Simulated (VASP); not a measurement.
A run of VASP 6.6.1:

Contents of INCAR:

```
ALGO     = Normal         # electronic algorithm
DIPOL    = 0.5 0.5 0.500
EDIFF    = 1E-6           # SCF threshold, eV
EDIFFG   = -0.01          # ionic threshold
ENCUT    = 520            # plane-wave cutoff, eV
IBRION   = 2              # ionic algorithm
IDIPOL   = 3            
ISIF     = 2              # what is computed and relaxed
ISMEAR   = -1             # smearing method
KPAR     = 4            
LASPH    = True           # aspherical terms in the spheres
LCHARG   = False          # write CHGCAR
LDIPOL   = True         
LREAL    = False          # projectors in reciprocal space
LWAVE    = False          # write WAVECAR
NELM     = 60             # most SCF steps
NSW      = 32             # ionic steps
PREC     = Accurate       # precision mode
SIGMA    = 0.05           # smearing width, eV
```

KPOINTS

```
k-points
0
Gamma
  13 13 1
```

The input POSCAR:

```
Mo
1.0
    2.6943125793      0.0000000000      0.0000000000
   -0.8981041931      2.5402222606      0.0000000000
    0.0000000000      0.0000000000     24.7996000000
Mo
5
Direct
    0.0000000000      0.0000000000      0.3262445383
    0.5000000000      0.5000000000      0.4108297544
    0.0000000000      0.0000000000      0.4999999980
    0.5000000000      0.5000000000      0.5891702487
    0.0000000000      0.0000000000      0.6737554606
```

Potentials or basis: VASP PAW LDA potentials, release 64 (Mo_sv).

Command:

```console
$ cat potpaw_LDA.64/Mo_sv/POTCAR > POTCAR
$ mpirun -np 4 vasp_std > vasp.out
```

Hardware: 4 MPI ranks on Intel(R) Xeon(R) 6975P-C (Granite Rapids) (shared host).

Estimate the wall time of this run.

Run time: 3 min on 4 MPI ranks on Intel(R) Xeon(R) 6975P-C (Granite Rapids), with other jobs on the host, peak memory 0.37 GiB a rank. Counts: scf iterations 56, k points 49, ion steps 5.
